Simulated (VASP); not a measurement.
# Si3N4 (I-43d) in VASP: a series of runs

The runs below take Si3N4 through single point, with r2SCAN.

All numbers are computed with VASP 6.6.1; they aren't measurements. Logs are shortened: lines on timing, memory, paths and dates and some standing lists are left out, and cuts for length are marked.

## 1. The cell of the first run

The structure is cubic, space group I-43d (No. 220). Conventional cell: a = 6.506 Å, b = 6.506 Å, c = 6.506 Å, α = 90.00°, β = 90.00°, γ = 90.00°. Within 2.3 Å of Si (site symmetry -4) lie 4 N at 1.76 Å. N (site symmetry 3) has 3 Si at 1.76 Å within 2.3 Å.

## 2. Single point, r2SCAN (9.84 Å³/atom)

The input, POSCAR:

```
Si3N4
1.0
   -3.2530992757      3.2530992757      3.2530992757
    3.2530992757     -3.2530992757      3.2530992757
    3.2530992757      3.2530992757     -3.2530992757
Si N
6 8
Direct
    0.2500000000      0.1250000000      0.8750000000
    0.8750000000      0.2500000000      0.1250000000
    0.7500000000      0.3750000000      0.6250000000
    0.6250000000      0.7500000000      0.3750000000
    0.1250000000      0.8750000000      0.2500000000
    0.3750000000      0.6250000000      0.7500000000
    0.5645037043      0.5645037043      0.5645037043
    0.4354962957      0.5000000000      0.0000000000
    0.5000000000      0.0000000000      0.9354962957
    0.0000000000      0.4354962957      0.5000000000
    0.9354962957      0.5000000000      0.0000000000
    0.0645037043      0.0645037043      0.0645037043
    0.0000000000      0.9354962957      0.5000000000
    0.5000000000      0.0000000000      0.4354962957
```

The input, INCAR.step1:

```
ALGO = Normal ; EDIFF = 1E-4
ENCUT = 520 ; GGA = PE
ISMEAR = 0 ; LASPH = True
LCHARG = False ; LREAL = False
LWAVE = True ; NBANDS = 45
NELM = 60 ; PREC = Accurate
SIGMA = 0.02
```

The input, INCAR.step2:

```
ALGO = Normal ; EDIFF = 1E-6
ENCUT = 520 ; ISIF = 2
ISMEAR = 0 ; ISTART = 1
LASPH = True ; LCHARG = True
LELF = True ; LMIXTAU = True
LREAL = False ; LVHAR = True
LWAVE = False ; METAGGA = R2SCAN
NBANDS = 45 ; NELM = 60
PREC = Accurate ; SIGMA = 0.02
```

The input, KPOINTS:

```
k-points
0
Gamma
  6 6 6
```

Potentials or basis: VASP PAW PBE potentials, release 64 (Si, N).

Launch:

```sh
$ cat potpaw_PBE.64/Si/POTCAR potpaw_PBE.64/N/POTCAR > POTCAR
$ cp INCAR.step1 INCAR
$ mpirun -np 1 vasp_std > vasp.out
$ cp INCAR.step2 INCAR
$ mpirun -np 1 vasp_std > vasp.out
```

OUTCAR:

```text
EDIFF = 1E-6
   ENCUT = 520
   ISIF = 2
   ISMEAR = 0
   ISTART = 1
   LASPH = True
   LREAL = False
   METAGGA = R2SCAN
   NELM = 60
   PREC = Accurate

 ion  position               nearest neighbor table
   1  0.250  0.125  0.875-   8 1.76   9 1.76  13 1.76  12 1.76   6 3.04   2 3.04   4 3.04   2 3.04
                             5 3.04   6 3.04   4 3.04   5 3.04
   2  0.875  0.250  0.125-  10 1.76  12 1.76  11 1.76   9 1.76   3 3.04   5 3.04   1 3.04   3 3.04
                             1 3.04   6 3.04   6 3.04   5 3.04
   3  0.750  0.375  0.625-   7 1.76  11 1.76  10 1.76  14 1.76   4 3.04   6 3.04   2 3.04   2 3.04
                             4 3.04   5 3.04   5 3.04   6 3.04
   4  0.625  0.750  0.375-   8 1.76  13 1.76  14 1.76   7 1.76   6 3.04   1 3.04   3 3.04   3 3.04
                             5 3.04   1 3.04   5 3.04   6 3.04
   5  0.125  0.875  0.250-  11 1.76  14 1.76  13 1.76  12 1.76   3 3.04   1 3.04   2 3.04   4 3.04
                             4 3.04   3 3.04   1 3.04   2 3.04
   6  0.375  0.625  0.750-   9 1.76  10 1.76   7 1.76   8 1.76   2 3.04   1 3.04   3 3.04   4 3.04
                             1 3.04   4 3.04   2 3.04   3 3.04
   7  0.565  0.565  0.565-   3 1.76   4 1.76   6 1.76
   8  0.435  0.500  0.000-   1 1.76   4 1.76   6 1.76
   9  0.500  0.000  0.935-   1 1.76   6 1.76   2 1.76
  10  0.000  0.435  0.500-   2 1.76   6 1.76   3 1.76
  11  0.935  0.500  0.000-   3 1.76   5 1.76   2 1.76
  12  0.065  0.065  0.065-   2 1.76   1 1.76   5 1.76
  13  0.000  0.935  0.500-   1 1.76   4 1.76   5 1.76
  14  0.500  0.000  0.435-   4 1.76   5 1.76   3 1.76

  LATTYP: Found a body centered cubic cell.
 ALAT       =     6.5061985514

  Lattice vectors:

 A1 = (  -3.2530992757,   3.2530992757,   3.2530992757)
 A2 = (   3.2530992757,  -3.2530992757,   3.2530992757)
 A3 = (   3.2530992757,   3.2530992757,  -3.2530992757)

Analysis of symmetry for initial positions (statically):
=====================================================================
 Subroutine PRICEL returns:
 Original cell was already a primitive cell.

 Routine SETGRP: Setting up the symmetry group for a
 body centered cubic supercell.

 Subroutine GETGRP returns: Found 24 space group operations
 (whereof  3 operations were pure point group operations)
 out of a pool of 48 trial point group operations.

The static configuration has the point symmetry C_3 .
 The point group associated with its full space group is T_d .
[... 142 lines left out ...]
   EMIN   =  10.00;   EMAX   =-10.00  energy-range for DOS
   EFERMI =   0.00;   METHOD = LEGACY
   ISMEAR =     0;   SIGMA  =   0.02  broadening in eV -4-tet -1-fermi 0-gaus
   EFERMI_NEDOS =   21; number of points for ismear=-14 and -15
   IALGO  =     38    algorithm
   IMIX   =      4    mixing-type and parameters
     AMIX     =   0.40;   BMIX     =  1.00
     AMIX_MAG =   1.60;   BMIX_MAG =  1.00
  volume/ion in A,a.u.               =       9.84        66.38
  Fermi-wavevector in a.u.,A,eV,Ry     =   1.268092  2.396347 21.878956  1.608058
  Thomas-Fermi vector in A             =   2.401205
   LORBIT       =      0    0 simple, 1 ext, 2 COOP (PROOUT), +10 PAW based schemes
   METAGGA = R2SCAN    functional components
   LHFCALC =     F    Hartree Fock is set to
   AEXX    =    0.0000 exact exchange contribution
   IVDW    =     0    specifies the selected vdW correction
   LEPSILON=     F    determine dielectric tensor
   LRPA    =     F    only Hartree local field effects (RPA)
 non-spin polarized calculation
 Gauss-broadening in eV      SIGMA  =   0.02
  energy-cutoff  :      520.00
  volume of cell :      137.71
 maximum number of plane-waves:      3781
 NGX is ok and might be reduce to    42

 number of electron      63.9999999 magnetization

 Free energy of the ion-electron system (eV)
  ---------------------------------------------------
  ext. energy  EPLUGINS =         0.00000000
  ---------------------------------------------------
  free energy    TOTEN  =      -142.67547552 eV

  energy without entropy =     -142.67547552  energy(sigma->0) =     -142.67547552

 E-fermi :   7.4255     XC(G=0): -11.8642

 val. band max:        7.3044010456   @ k =   0.3333   0.3333   0.0000
 cond. band min:      11.9243455403   @ k =  -0.1667   0.1667   0.1667
 fundamental gap:      4.6199444947
 Fermi energy:         7.4254682916

 k-point     1 :       0.0000    0.0000    0.0000
  band No.  band energies     occupation
      1     -11.6326      2.00000
      2      -8.8041      2.00000
      3      -8.8041      2.00000
      4      -8.8041      2.00000
      5      -8.3143      2.00000
      6      -8.3143      2.00000
[... 741 lines left out ...]
     43      16.5200      0.00000
     44      16.5200      0.00000
 [bands above 44 left out]

------------------------ aborting loop because EDIFF is reached ----------------------------------------

  FORCE on cell =-STRESS in cart. coord.  units (eV):
  Direction    XX          YY          ZZ          XY          YZ          ZX
  --------------------------------------------------------------------------------------
  -------------------------------------------------------------------------------------
  Total       -6.6980668     -6.6980668     -6.6980668      0.0000000      0.0000000      0.0000000
  in kB      -77.9306173    -77.9306173    -77.9306173      0.0000000      0.0000000      0.0000000
  external PRESSURE =     -77.9306173 kB  Pullay stress =       0.0000000 kB

 VOLUME and BASIS-vectors are now :
 -----------------------------------------------------------------------------
  energy-cutoff  :      520.00
  volume of cell :      137.71
      direct lattice vectors                 reciprocal lattice vectors
    -3.253099276  3.253099276  3.253099276     0.000000000  0.153699582  0.153699582
     3.253099276 -3.253099276  3.253099276     0.153699582  0.000000000  0.153699582
     3.253099276  3.253099276 -3.253099276     0.153699582  0.153699582  0.000000000

 POSITION                                       TOTAL-FORCE (eV/Angst)
 -----------------------------------------------------------------------------------
      2.43982      3.25310     -1.62655        -0.000000     -0.000000      0.000000
     -1.62655      2.43982      3.25310        -0.000000     -0.000000     -0.000000
      0.81327      3.25310      1.62655         0.000000     -0.000000     -0.000000
      1.62655      0.81327      3.25310        -0.000000     -0.000000     -0.000000
      3.25310     -1.62655      2.43982         0.000000     -0.000000      0.000000
      3.25310      1.62655      0.81327         0.000000     -0.000000     -0.000000
      1.83639      1.83639      1.83639         0.000556      0.000556      0.000556
      0.20984     -0.20984      3.04326         0.000556     -0.000556     -0.000556
      1.41671      4.66981     -1.41671        -0.000556     -0.000556      0.000556
      3.04326      0.20984     -0.20984        -0.000556      0.000556     -0.000556
     -1.41671      1.41671      4.66981         0.000556     -0.000556     -0.000556
      0.20984      0.20984      0.20984         0.000556      0.000556      0.000556
      4.66981     -1.41671      1.41671        -0.000556      0.000556     -0.000556
     -0.20984      3.04326      0.20984        -0.000556     -0.000556      0.000556
 -----------------------------------------------------------------------------------
    total drift:                                0.000001      0.000001      0.000001

  FREE ENERGIE OF THE ION-ELECTRON SYSTEM (eV)
  ---------------------------------------------------
  free  energy   TOTEN  =      -142.6754755239 eV

  energy  without entropy=     -142.6754755239  energy(sigma->0) =     -142.67547552
```

OSZICAR.step1:

```text
N       E                     dE             d eps       ncg     rms          rms(c)
DAV:   1     0.257192354302E+03    0.25719E+03   -0.31158E+04  1440   0.131E+03
DAV:   2    -0.109067067606E+03   -0.36626E+03   -0.34747E+03  1842   0.275E+02
DAV:   3    -0.128855937098E+03   -0.19789E+02   -0.19652E+02  1848   0.661E+01
DAV:   4    -0.129107093980E+03   -0.25116E+00   -0.25040E+00  1792   0.806E+00
DAV:   5    -0.129112416208E+03   -0.53222E-02   -0.53175E-02  1753   0.108E+00    0.282E+01
DAV:   6    -0.113201327890E+03    0.15911E+02   -0.57657E+01  1728   0.302E+01    0.125E+01
DAV:   7    -0.113186613548E+03    0.14714E-01   -0.29428E+00  1795   0.705E+00    0.611E+00
DAV:   8    -0.113144558588E+03    0.42055E-01   -0.15459E-01  1710   0.193E+00    0.193E+00
DAV:   9    -0.113142928761E+03    0.16298E-02   -0.33615E-02  1779   0.925E-01    0.332E-01
DAV:  10    -0.113144049955E+03   -0.11212E-02   -0.29023E-03  1734   0.230E-01    0.123E-01
DAV:  11    -0.113144123500E+03   -0.73545E-04   -0.48497E-04  1555   0.111E-01
   1 F= -.11314412E+03 E0= -.11314412E+03  d E =-.141167E-30
```

It took 4.8 min on 1 thread of AMD EPYC 9755, shared host; peak memory 0.27 GiB.

What came out:

```yaml
Free_energy: -142.6755 eV
Pressure: -7.8 GPa
Band_gap_on_the_k_mesh: 4.62 eV (least direct gap 4.82 eV)
```

Caveat: the cell stands under tension; the PAW data sets were made with another functional, which shifts forces and pressure a little. A k mesh can miss the band edges.

## 3. Single point, r2SCAN (10.12 Å³/atom)

This run uses another cell than the first one, of 10.12 Å³/atom.

The input, POSCAR:

```
Si3N4
1.0
   -3.2843809954      3.2843809954      3.2843809954
    3.2843809954     -3.2843809954      3.2843809954
    3.2843809954      3.2843809954     -3.2843809954
Si N
6 8
Direct
    0.2500000000      0.1250000000      0.8750000000
    0.8750000000      0.2500000000      0.1250000000
    0.7500000000      0.3750000000      0.6250000000
    0.6250000000      0.7500000000      0.3750000000
    0.1250000000      0.8750000000      0.2500000000
    0.3750000000      0.6250000000      0.7500000000
    0.5661817734      0.5661817734      0.5661817734
    0.4338182266      0.5000000000      0.0000000000
    0.5000000000      0.0000000000      0.9338182266
    0.0000000000      0.4338182266      0.5000000000
    0.9338182266      0.5000000000      0.0000000000
    0.0661817734      0.0661817734      0.0661817734
    0.0000000000      0.9338182266      0.5000000000
    0.5000000000      0.0000000000      0.4338182266
```

The input, INCAR.step1:

```
SYSTEM = Si3N4
PREC = Accurate
ENCUT = 520
ISMEAR = 0
SIGMA = 0.02
LREAL = .False.
LASPH = .True.
NELM = 60
NBANDS = 45
GGA = PE
ALGO = Normal
EDIFF = 1E-4
LWAVE = .True.
LCHARG = .False.
```

The input, INCAR.step2:

```
SYSTEM = Si3N4
PREC = Accurate
ENCUT = 520
EDIFF = 1E-7
ISMEAR = 0
SIGMA = 0.02
LREAL = .False.
LASPH = .True.
NELM = 60
ALGO = Normal
ISIF = 2
LWAVE = .False.
LCHARG = .True.
METAGGA = R2SCAN
LMIXTAU = .True.
LELF = .True.
LVHAR = .True.
NBANDS = 45
ISTART = 1
```

The input, KPOINTS:

```
regular mesh
0
Gamma
  6 6 6
  0 0 0
```

Potentials or basis: VASP PAW PBE potentials, release 64 (Si, N).

Launch:

```sh
$ cat potpaw_PBE.64/Si/POTCAR potpaw_PBE.64/N/POTCAR > POTCAR
$ cp INCAR.step1 INCAR
$ mpirun -np 1 vasp_std > vasp.out
$ cp INCAR.step2 INCAR
$ mpirun -np 1 vasp_std > vasp.out
```

OUTCAR:

```text
SYSTEM = Si3N4
   PREC = Accurate
   ENCUT = 520
   EDIFF = 1E-7
   ISMEAR = 0
   LREAL = .False.
   LASPH = .True.
   NELM = 60
   ISIF = 2
   METAGGA = R2SCAN
   ISTART = 1

 ion  position               nearest neighbor table
   1  0.250  0.125  0.875-   8 1.78   9 1.78  12 1.78  13 1.78   6 3.07   2 3.07   4 3.07   2 3.07
                             5 3.07   5 3.07   6 3.07   4 3.07
   2  0.875  0.250  0.125-  11 1.78  10 1.78   9 1.78  12 1.78   6 3.07   5 3.07   1 3.07   3 3.07
                             5 3.07   3 3.07   1 3.07   6 3.07
   3  0.750  0.375  0.625-  10 1.78   7 1.78  11 1.78  14 1.78   5 3.07   6 3.07   2 3.07   4 3.07
[... 991 lines left out ...]
    -3.284380995  3.284380995  3.284380995     0.000000000  0.152235688  0.152235688
     3.284380995 -3.284380995  3.284380995     0.152235688  0.000000000  0.152235688
     3.284380995  3.284380995 -3.284380995     0.152235688  0.152235688  0.000000000

 POSITION                                       TOTAL-FORCE (eV/Angst)
 -----------------------------------------------------------------------------------
      2.46329      3.28438     -1.64219         0.000000      0.000000      0.000000
     -1.64219      2.46329      3.28438        -0.000000      0.000000      0.000000
      0.82110      3.28438      1.64219         0.000000      0.000000      0.000000
      1.64219      0.82110      3.28438         0.000000      0.000000      0.000000
      3.28438     -1.64219      2.46329        -0.000000      0.000000      0.000000
      3.28438      1.64219      0.82110         0.000000      0.000000      0.000000
      1.85956      1.85956      1.85956         0.000177      0.000177      0.000177
      0.21737     -0.21737      3.06701         0.000177     -0.000177     -0.000177
      1.42482      4.70921     -1.42482        -0.000177     -0.000177      0.000177
      3.06701      0.21737     -0.21737        -0.000177      0.000177     -0.000177
     -1.42482      1.42482      4.70921         0.000177     -0.000177     -0.000177
      0.21737      0.21737      0.21737         0.000177      0.000177      0.000177
      4.70921     -1.42482      1.42482        -0.000177      0.000177     -0.000177
     -0.21737      3.06701      0.21737        -0.000177     -0.000177      0.000177
 -----------------------------------------------------------------------------------
    total drift:                                0.000007      0.000007      0.000007

  FREE ENERGIE OF THE ION-ELECTRON SYSTEM (eV)
  ---------------------------------------------------
  free  energy   TOTEN  =      -142.4013495315 eV

  energy  without entropy=     -142.4013495315  energy(sigma->0) =     -142.40134953
```

Wall time 6.2 min (1 thread of AMD EPYC 9755, shared host); peak memory 0.27 GiB.

Results:

```yaml
Free_energy: -142.4013 eV
Pressure: -14.5 GPa
Band_gap_on_the_k_mesh: 4.49 eV (least direct gap 4.70 eV)
```

Levels at points of the mesh, in eV from the valence-band top:
```tsv
k point	band 29	band 30	band 31	band 32	band 33	band 34	band 35	band 36
(0.00, 0.00, 0.00)	-0.16	-0.16	-0.16	-0.09	4.77	5.02	5.02	5.02
(0.50, 0.00, 0.00)	-1.24	-1.24	-0.02	-0.02	5.42	5.42	6.24	6.24
(0.50, 0.50, 0.50)	-1.84	-1.84	-1.19	-1.19	5.86	5.86	5.86	5.86
```

Caveat: the cell stands under tension; the PAW data sets were made with another functional, which shifts forces and pressure a little.
